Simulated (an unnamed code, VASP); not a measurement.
## One calculation of ScAl3P2, two programs

```
CELL_PARAMETERS angstrom
5.31270 0.00000 0.00000
0.00000 5.31270 0.00000
0.00000 0.00000 3.96063
ATOMIC_POSITIONS crystal
Sc 0.00000 0.00000 0.00000
Al 0.00000 0.50000 0.00000
Al 0.50000 0.00000 0.00000
Al 0.50000 0.50000 0.00000
P 0.00000 0.50000 0.50000
P 0.50000 0.00000 0.50000
```

Alike in both runs: task relaxation of cell and atoms; functional PBE; k mesh 4 × 4 × 4; occupations gaussian, width 0.1 eV; no spin polarisation.

```csv
,VASP,unnamed code
version,VASP 6.6.1,unnamed code
potentials or method,"VASP PAW PBE potentials, release 64 (Sc_sv, Al, P), cutoff 600 eV","scalar-relativistic, plane waves, PAW"
valence electrons in the cell,30,30
```

VASP gave:

| Quantity | Value |
| --- | --- |
| gap on the k mesh at the Fermi level, each at its own relaxed structure (eV) | none |
| relaxed volume (Å³/atom) | 23.03 |
| relaxed cell length with the largest relative difference (Å) | 4.520 |

Q: Which values does the unnamed code return?

A: gap on the k mesh at the Fermi level, each at its own relaxed structure (eV): none; relaxed volume (Å³/atom): 23.02; relaxed cell length with the largest relative difference (Å): 4.522.

A gap of «none» marks a metal or a gap that the smearing closes.

The k mesh is coarse, so the values compare programs but aren't converged. Noted on VASP's run: the volume moved by over 15 %.

Run times:

|  | VASP | unnamed code |
| --- | --- | --- |
| wall time | not given | 47 s |
| run on | 1 core | 1 thread |
| processor | Intel Xeon 6975P-C (Granite Rapids) | AMD EPYC (Zen 3) |
| launch command | `mpirun -np 1 vasp_std > vasp.out` | `dft run input.yaml --threads 1 --pin off --max-ram 2560MiB --backend cpu --events-out ev --progress --plain --runs-dir out` |

Each run was timed once on a host shared with other jobs, which can slow it. The unnamed code's time covers its whole relaxation, of 8 steps. The unnamed code was a development build. These times show the scale of the cost.
